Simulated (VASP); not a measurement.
Write the native input for VASP 6.6.1 that does the following.

| Quantity | Value |
| --- | --- |
| Task | single point |
| Functional | PBE |
| Potentials or basis | VASP PAW PBE potentials, release 64 (Li_sv, Nb_sv, O) |
| Cutoff | 520 eV |
| k mesh | 7 × 7 × 7 |
| Occupations | fermi-dirac, width 0.02 eV |
| Spin | no spin polarisation |
| Dipole correction | no |
| Further INCAR settings | ALGO = Normal; EDIFF = 1e-06; NBANDS = 45 |

The structure of LiNbO3 lies in POSCAR:

```
LiNbO3
1.0
    2.5225313329      1.4563841441      4.5274216897
   -2.5225313329      1.4563841441      4.5274216897
    0.0000000000     -2.9127682881      4.5274216897
Li Nb O
2 2 6
Direct
    0.2787705265      0.2787705265      0.2787705265
    0.7787705265      0.7787705265      0.7787705265
   -0.0045950407     -0.0045950407     -0.0045950407
    0.4954049593      0.4954049593      0.4954049593
    0.0938190937      0.3707009696      0.7106044511
    0.7106044511      0.0938190937      0.3707009696
    0.3707009696      0.7106044511      0.0938190937
    0.2106044511      0.8707009696      0.5938190937
    0.8707009696      0.5938190937      0.2106044511
    0.5938190937      0.2106044511      0.8707009696
```

These files were run (other wordings do the same):

INCAR

```
  PREC = Accurate
  ENCUT = 520
  EDIFF = 1E-6
  ISMEAR = -1
  SIGMA = 0.02
  LREAL = F
  LASPH = T
  NELM = 80
  ALGO = Normal
  ISIF = 2
  LWAVE = F
  LCHARG = F
  GGA = PE
  NBANDS = 45
```

KPOINTS

```
Automatic mesh
0
Gamma
  7 7 7
```

Potentials or basis: VASP PAW PBE potentials, release 64 (Li_sv, Nb_sv, O).

Run with:

```bash
$ cat potpaw_PBE.64/Li_sv/POTCAR potpaw_PBE.64/Nb_sv/POTCAR potpaw_PBE.64/O/POTCAR > POTCAR
$ mpirun -np 1 vasp_std > vasp.out
```

It gave:

```
Largest force          : 0.036 eV/Å
Band gap on the k mesh : 3.62 eV (least direct gap 3.71 eV)
```

Wall time 3.1 min on 1 thread of AMD EPYC 9R45 96-Core Processor (Zen 5), with other jobs on the host, peak memory 0.3 GiB.
